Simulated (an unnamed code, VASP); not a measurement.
Si2BN in VASP and in the unnamed code

The input INCAR:

```
ALGO = Normal
EDIFF = 1E-7
EDIFFG = -0.04
ENCUT = 600
GGA = PE
IBRION = 2
ISIF = 3
ISMEAR = 0
LASPH = True
LCHARG = False
LREAL = False
LWAVE = False
NELM = 60
NSW = 90
PREC = Accurate
SIGMA = 0.1
```

KPOINTS

```
k-points
0
Gamma
  4 4 6
```

Contents of POSCAR:

```
Si2BN
1.0
    4.0590800000      0.0000000000      0.0000000000
    0.0000000000      4.0590800000      0.0000000000
    0.0000000000      0.0000000000      3.4637500800
Si B N
2 1 1
Direct
    0.5000000000      0.5000000000      0.5000000000
    0.0000000000      0.0000000000      0.0000000000
    0.0000000000      0.0000000000      0.5000000000
    0.5000000000      0.5000000000      0.0000000000
```

Input for the unnamed code:

```yaml
crystal:
  lattice:
    - [4.05908, 0.0, 0.0]
    - [0.0, 4.05908, 0.0]
    - [0.0, 0.0, 3.46375008]
  atoms:
    - { symbol: Si, position: [0.5, 0.5, 0.5] }
    - { symbol: Si, position: [0.0, 0.0, 0.0] }
    - { symbol: B, position: [0.0, 0.0, 0.5] }
    - { symbol: "N", position: [0.5, 0.5, 0.0] }
basis:
  ecutwfc: 420
kpoints:
  mp_grid: { grid: [4, 4, 6] }
hamiltonian:
  xc: pbe
scf:
  occupations: { method: gaussian, width: 0.1 }
  lower_state_search: "off"
output:
  forces: true
  stress: true
  eigenvalues: true
relax:
  adjacent_minimum: "off"
  f_tol: 0.04
  max_steps: 70
  cell: { stress_tol: 0.4 }
```

Alike in both runs: task relaxation of cell and atoms; functional PBE; k mesh 4 × 4 × 6; occupations gaussian, width 0.1 eV; no spin polarisation.

```csv
,VASP,unnamed code
version,VASP 6.6.1,unnamed code
potentials or method,"VASP PAW PBE potentials, release 64 (Si, B, N), cutoff 600 eV","scalar-relativistic, plane waves, PAW"
valence electrons in the cell,16,16
```

VASP gave:

| Quantity | Value |
| --- | --- |
| gap on the k mesh at the Fermi level, each at its own relaxed structure (eV) | none |
| relaxed volume (Å³/atom) | 9.35 |
| relaxed cell length with the largest relative difference (Å) | 3.047 |

What did the unnamed code give for the same quantities?

gap on the k mesh at the Fermi level, each at its own relaxed structure (eV): none; relaxed volume (Å³/atom): 9.33; relaxed cell length with the largest relative difference (Å): 3.045.

A gap of «none» marks a metal or a gap that the smearing closes.

The k mesh is coarse, so the values compare programs but aren't converged. Noted on VASP's run: the volume moved by over 15 %.

How long it took:

|  | VASP | unnamed code |
| --- | --- | --- |
| wall time | not given | 30 s |
| run on | 1 core | 1 thread |
| processor | Intel Xeon 6975P-C | Intel Xeon at 2.5 GHz (Skylake/Cascade Lake) |
| launch command | `mpirun -np 1 vasp_std > vasp.out` | `dft run input.yaml --threads 1 --pin off --max-ram 2560MiB --backend cpu --events-out ev --progress --plain --runs-dir out` |

Each run was timed once on a host shared with other jobs, which can slow it. The unnamed code's time covers its whole relaxation, of 12 steps. The unnamed code was a development build.
